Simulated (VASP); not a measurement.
# BaO (Fm-3m) in VASP: single point with PBEsol

Aim: the single point of BaO with PBEsol.

Program: VASP 6.6.1. These are calculated values, not measurements. Logs are shortened: lines on timing, memory, paths and dates and some standing lists are left out, and cuts for length are marked.

## Step 1: The cell of the first run

The structure is cubic, space group Fm-3m (No. 225). Conventional cell: a = 5.520 Å, b = 5.520 Å, c = 5.520 Å, α = 90.00°, β = 90.00°, γ = 90.00°. Within 3.6 Å of Ba (site symmetry m-3m) lie 6 O at 2.76 Å. O (site symmetry m-3m) has 6 Ba at 2.76 Å within 3.6 Å.

## Step 2: Single point, PBEsol

INCAR reads:

```
SYSTEM = BaO
PREC = Accurate
ENCUT = 1340
EDIFF = 1E-6
ISMEAR = 0
SIGMA = 0.1
LREAL = .False.
LASPH = .True.
NELM = 120
ALGO = Normal
ISIF = 2
LWAVE = .False.
LCHARG = .True.
GGA = PS
LELF = .True.
LVHAR = .True.
NBANDS = 15
GGA_COMPAT = .False.
```

KPOINTS reads:

```
regular mesh
0
Gamma
  6 6 6
  0 0 0
```

POSCAR reads:

```
BaO
1.0
    0.0000000000      2.7600000000      2.7600000000
    2.7600000000      0.0000000000      2.7600000000
    2.7600000000      2.7600000000      0.0000000000
Ba O
1 1
Direct
    0.0000000000      0.0000000000      0.0000000000
    0.5000000000      0.5000000000      0.5000000000
```

Potentials or basis: VASP PAW PBE potentials, release 64 (Ba_sv, O_h).

The run is started by

```console
cat potpaw_PBE.64/Ba_sv/POTCAR potpaw_PBE.64/O_h/POTCAR > POTCAR
mpirun -np 1 vasp_std > vasp.out
```

OUTCAR:

```text
SYSTEM = BaO
   PREC = Accurate
   ENCUT = 1340
   EDIFF = 1E-6
   ISMEAR = 0
   LREAL = .False.
   LASPH = .True.
   NELM = 120
   ISIF = 2
   GGA = PS

 ion  position               nearest neighbor table
   1  0.000  0.000  0.000-   2 2.76   2 2.76   2 2.76   2 2.76   2 2.76   2 2.76
   2  0.500  0.500  0.500-   1 2.76   1 2.76   1 2.76   1 2.76   1 2.76   1 2.76

  LATTYP: Found a face centered cubic cell.
 ALAT       =     5.5200000000

  Lattice vectors:

 A1 = (   0.0000000000,   2.7600000000,   2.7600000000)
 A2 = (   2.7600000000,   0.0000000000,   2.7600000000)
 A3 = (   2.7600000000,   2.7600000000,   0.0000000000)

Analysis of symmetry for initial positions (statically):
=====================================================================
 Subroutine PRICEL returns:
 Original cell was already a primitive cell.

 Routine SETGRP: Setting up the symmetry group for a
 face centered cubic supercell.

 Subroutine GETGRP returns: Found 48 space group operations
 (whereof 48 operations were pure point group operations)
 out of a pool of 48 trial point group operations.

The static configuration has the point symmetry O_h .

Analysis of symmetry for dynamics (positions and initial velocities):
=====================================================================
 Subroutine PRICEL returns:
 Original cell was already a primitive cell.

 Routine SETGRP: Setting up the symmetry group for a
 face centered cubic supercell.

 Subroutine GETGRP returns: Found 48 space group operations
 (whereof 48 operations were pure point group operations)
 out of a pool of 48 trial point group operations.

The dynamic configuration has the point symmetry O_h .

 Subroutine INISYM returns: Found 48 space group operations
 (whereof 48 operations are pure point group operations),
 and found     1 'primitive' translations

----------------------------------------------------------------------------------------

                                     Primitive cell

  volume of cell :      42.0492

  direct lattice vectors                    reciprocal lattice vectors
     0.000000000  2.760000000  2.760000000    -0.181159420  0.181159420  0.181159420
     2.760000000  0.000000000  2.760000000     0.181159420 -0.181159420  0.181159420
     2.760000000  2.760000000  0.000000000     0.181159420  0.181159420 -0.181159420

  length of vectors
     3.903229432  3.903229432  3.903229432     0.313777320  0.313777320  0.313777320

  position of ions in fractional coordinates (direct lattice)
     0.000000000  0.000000000  0.000000000
     0.500000000  0.500000000  0.500000000

  ion indices of the primitive-cell ions
   primitive index   ion index
                 1           1
                 2           2

----------------------------------------------------------------------------------------

 KPOINTS: regular mesh

Automatic generation of k-mesh.
 Grid dimensions read from file:
 generate k-points for:    6    6    6

 Generating k-lattice:

  Cartesian coordinates                     Fractional coordinates (reciprocal lattice)
    -0.030193237  0.030193237  0.030193237     0.166666667  0.000000000  0.000000000
     0.030193237 -0.030193237  0.030193237     0.000000000  0.166666667  0.000000000
     0.030193237  0.030193237 -0.030193237     0.000000000  0.000000000  0.166666667

  Length of vectors
     0.052296220  0.052296220  0.052296220

  Shift w.r.t. Gamma in fractional coordinates (k-lattice)
     0.000000000  0.000000000  0.000000000

 Subroutine IBZKPT returns following result:
 ===========================================

 Found     16 irreducible k-points:

 Following reciprocal coordinates:
            Coordinates               Weight
  0.000000  0.000000  0.000000      1.000000
  0.166667  0.000000  0.000000      8.000000
  0.333333  0.000000  0.000000      8.000000
  0.500000  0.000000  0.000000      4.000000
  0.166667  0.166667  0.000000      6.000000
  0.333333  0.166667  0.000000     24.000000
[... 8 lines left out ...]
 -0.333333  0.333333  0.166667     24.000000
 -0.333333  0.500000  0.166667     12.000000
   k-points           NKPTS =     16   k-points in BZ     NKDIM =     16   number of bands    NBANDS=     15
   number of dos      NEDOS =    301   number of ions     NIONS =      2
   total plane-waves  NPLWV = 110592
   dimension x,y,z NGX =    48 NGY =   48 NGZ =   48
   dimension x,y,z NGXF=    96 NGYF=   96 NGZF=   96
   ions per type =               1   1
   NGX,Y,Z   is equivalent  to a cutoff of  20.44, 20.44, 20.44 a.u.
   NGXF,Y,Z  is equivalent  to a cutoff of  40.89, 40.89, 40.89 a.u.
 SYSTEM =  BaO
   PREC   = accura    normal or accurate (medium, high low for compatibility)
   ISTART =      0    job   : 0-new  1-cont  2-samecut
   ICHARG =      2    charge: 1-file 2-atom 10-const
   ISPIN  =      1    spin polarized calculation?
   LNONCOLLINEAR =      F non collinear calculations
   LSORBIT =      F    spin-orbit coupling
   LASPH  =      T    aspherical Exc in radial PAW
   ENCUT  = 1340.0 eV  98.49 Ry    9.92 a.u.  11.65 11.65 11.65*2*pi/ulx,y,z
   NELM   =    120;   NELMIN=  2; NELMDL= -5     # of ELM steps
   EDIFF  = 0.1E-05   stopping-criterion for ELM
   LREAL  =      F    real-space projection
   EDIFFG = 0.1E-04   stopping-criterion for IOM
   NSW    =      0    number of steps for IOM
   IBRION =     -1    ionic relax: 0-MD 1-quasi-New 2-CG
   NFREE  =      0    steps in history (QN), initial steepest desc. (CG)
   ISIF   =      2    stress and relaxation
   ISYM   =      2    0-nonsym 1-usesym 2-fastsym
   POTIM  = 0.5000    time-step for ionic-motion
   TEBEG  =    0.0;   TEEND  =   0.0 temperature during run
   PSTRESS=    0.0 pullay stress
   NELECT =      16.0000    total number of electrons
   NUPDOWN=      -1.0000    fix difference up-down
   EMIN   =  10.00;   EMAX   =-10.00  energy-range for DOS
   EFERMI =   0.00;   METHOD = LEGACY
   ISMEAR =     0;   SIGMA  =   0.10  broadening in eV -4-tet -1-fermi 0-gaus
   EFERMI_NEDOS =   21; number of points for ismear=-14 and -15
   IALGO  =     38    algorithm
   IMIX   =      4    mixing-type and parameters
     AMIX     =   0.40;   BMIX     =  1.00
     AMIX_MAG =   1.60;   BMIX_MAG =  1.00
  volume/ion in A,a.u.               =      21.02       141.88
  Fermi-wavevector in a.u.,A,eV,Ry     =   1.186303  2.241788 19.147691  1.407316
  Thomas-Fermi vector in A             =   2.322479
   LORBIT       =      0    0 simple, 1 ext, 2 COOP (PROOUT), +10 PAW based schemes
   GGA     = PS    functional components
   LHFCALC =     F    Hartree Fock is set to
   AEXX    =    0.0000 exact exchange contribution
   IVDW    =     0    specifies the selected vdW correction
   LEPSILON=     F    determine dielectric tensor
   LRPA    =     F    only Hartree local field effects (RPA)
 non-spin polarized calculation
 Gauss-broadening in eV      SIGMA  =   0.10
  energy-cutoff  :     1340.00
  volume of cell :       42.05
 maximum number of plane-waves:      4720
 NGX is ok and might be reduce to    48

 number of electron      16.0000000 magnetization

 Free energy of the ion-electron system (eV)
  ---------------------------------------------------
  ext. energy  EPLUGINS =         0.00000000
  ---------------------------------------------------
  free energy    TOTEN  =       -12.40466285 eV

  energy without entropy =      -12.40466285  energy(sigma->0) =      -12.40466285

 E-fermi :   2.4003     XC(G=0):  -9.9047

 val. band max:        1.9604292339   @ k =   0.5000   0.5000   0.0000
 cond. band min:       3.7938437297   @ k =   0.5000   0.5000   0.0000
 fundamental gap:      1.8334144959
 Fermi energy:         2.4003445120

 k-point     1 :       0.0000    0.0000    0.0000
  band No.  band energies     occupation
      1     -23.8817      2.00000
      2     -12.9975      2.00000
      3      -8.3507      2.00000
      4      -8.3507      2.00000
      5      -8.3507      2.00000
      6       1.5798      2.00000
      7       1.5798      2.00000
      8       1.5798      2.00000
      9       5.3711      0.00000
     10       6.5883      0.00000
     11       6.5883      0.00000
     12       6.5883      0.00000
     13       8.9024      0.00000
     14       8.9024      0.00000
     15      11.7242      0.00000

 k-point     2 :       0.1667    0.0000    0.0000
  band No.  band energies     occupation
      1     -23.8158      2.00000
      2     -13.1896      2.00000
      3      -8.4135      2.00000
      4      -8.3830      2.00000
      5      -8.3830      2.00000
      6       1.0146      2.00000
      7       1.2355      2.00000
      8       1.2355      2.00000
      9       6.2768      0.00000
     10       6.6099      0.00000
     11       7.1061      0.00000
     12       7.1061      0.00000
     13       9.6026      0.00000
     14       9.6026      0.00000
     15      13.3747      0.00000

 k-point     3 :       0.3333    0.0000    0.0000
  band No.  band energies     occupation
      1     -23.6786      2.00000
      2     -13.5752      2.00000
      3      -8.5254      2.00000
      4      -8.4453      2.00000
      5      -8.4453      2.00000
      6       0.1986      2.00000
      7       0.6582      2.00000
      8       0.6582      2.00000
      9       6.5160      0.00000
     10       8.3563      0.00000
     11       8.3563      0.00000
     12       8.7788      0.00000
     13      11.1666      0.00000
     14      11.1666      0.00000
     15      15.7388      0.00000

 k-point     4 :       0.5000    0.0000    0.0000
  band No.  band energies     occupation
      1     -23.6072      2.00000
      2     -13.7688      2.00000
      3      -8.5752      2.00000
      4      -8.4753      2.00000
      5      -8.4753      2.00000
      6      -0.1378      2.00000
      7       0.4079      2.00000
      8       0.4079      2.00000
      9       6.8312      0.00000
     10       9.1371      0.00000
     11       9.1371      0.00000
     12      10.0240      0.00000
     13      12.5731      0.00000
     14      12.5731      0.00000
     15      15.3191      0.00000
[... 163 lines left out ...]
 k-point    14 :       0.5000    0.3333    0.1667
  band No.  band energies     occupation
      1     -23.5942      2.00000
      2     -13.4754      2.00000
      3      -9.0616      2.00000
      4      -9.0226      2.00000
      5      -8.5012      2.00000
      6       0.6522      2.00000
      7       0.8911      2.00000
      8       1.5932      2.00000
      9       5.5045      0.00000
     10       7.9917      0.00000
     11       9.1204      0.00000
     12       9.8545      0.00000
     13      11.2719      0.00000
     14      13.0374      0.00000
     15      14.7628      0.00000

 k-point    15 :      -0.3333    0.3333    0.1667
  band No.  band energies     occupation
      1     -23.5487      2.00000
      2     -13.4976      2.00000
      3      -9.2493      2.00000
      4      -9.2392      2.00000
      5      -8.4430      2.00000
      6       0.4603      2.00000
      7       1.3668      2.00000
      8       1.3899      2.00000
      9       6.6294      0.00000
     10       6.8765      0.00000
     11       9.3368      0.00000
     12      10.5585      0.00000
     13      11.9473      0.00000
     14      13.7651      0.00000
     15      14.4384      0.00000

 k-point    16 :      -0.3333    0.5000    0.1667
  band No.  band energies     occupation
      1     -23.5303      2.00000
      2     -13.3431      2.00000
      3      -9.6998      2.00000
      4      -9.2289      2.00000
      5      -8.5593      2.00000
      6       0.8442      2.00000
      7       1.7015      2.00000
      8       1.8355      2.00000
      9       5.1231      0.00000
     10       8.0974      0.00000
     11       8.6402      0.00000
     12      11.5523      0.00000
     13      11.8324      0.00000
     14      13.9853      0.00000
     15      14.2952      0.00000

------------------------ aborting loop because EDIFF is reached ----------------------------------------

  FORCE on cell =-STRESS in cart. coord.  units (eV):
  Direction    XX          YY          ZZ          XY          YZ          ZX
  --------------------------------------------------------------------------------------
  -------------------------------------------------------------------------------------
  Total        0.1357052      0.1357052      0.1357052     -0.0000000      0.0000000     -0.0000000
  in kB        5.1707057      5.1707057      5.1707057     -0.0000000      0.0000000     -0.0000000
  external PRESSURE =       5.1707057 kB  Pullay stress =       0.0000000 kB

 VOLUME and BASIS-vectors are now :
 -----------------------------------------------------------------------------
  energy-cutoff  :     1340.00
  volume of cell :       42.05
      direct lattice vectors                 reciprocal lattice vectors
     0.000000000  2.760000000  2.760000000    -0.181159420  0.181159420  0.181159420
     2.760000000  0.000000000  2.760000000     0.181159420 -0.181159420  0.181159420
     2.760000000  2.760000000  0.000000000     0.181159420  0.181159420 -0.181159420

 POSITION                                       TOTAL-FORCE (eV/Angst)
 -----------------------------------------------------------------------------------
      0.00000      0.00000      0.00000        -0.000000     -0.000000     -0.000000
      2.76000      2.76000      2.76000         0.000000      0.000000      0.000000
 -----------------------------------------------------------------------------------
    total drift:                               -0.000000     -0.000000     -0.000000

  FREE ENERGIE OF THE ION-ELECTRON SYSTEM (eV)
  ---------------------------------------------------
  free  energy   TOTEN  =       -12.4046628468 eV

  energy  without entropy=      -12.4046628468  energy(sigma->0) =      -12.40466285
```

It took 35 s on 1 thread of Intel Xeon Platinum 8488C (Sapphire Rapids), shared host; peak memory 0.33 GiB.

Results:

* Free energy: -12.4047 eV
* Pressure: 0.5 GPa
* Band gap on the k mesh: 1.83 eV

Caveat: the PAW data sets were made with another functional, which shifts forces and pressure a little; spin-orbit coupling is left out, which moves the levels of the heavy elements.
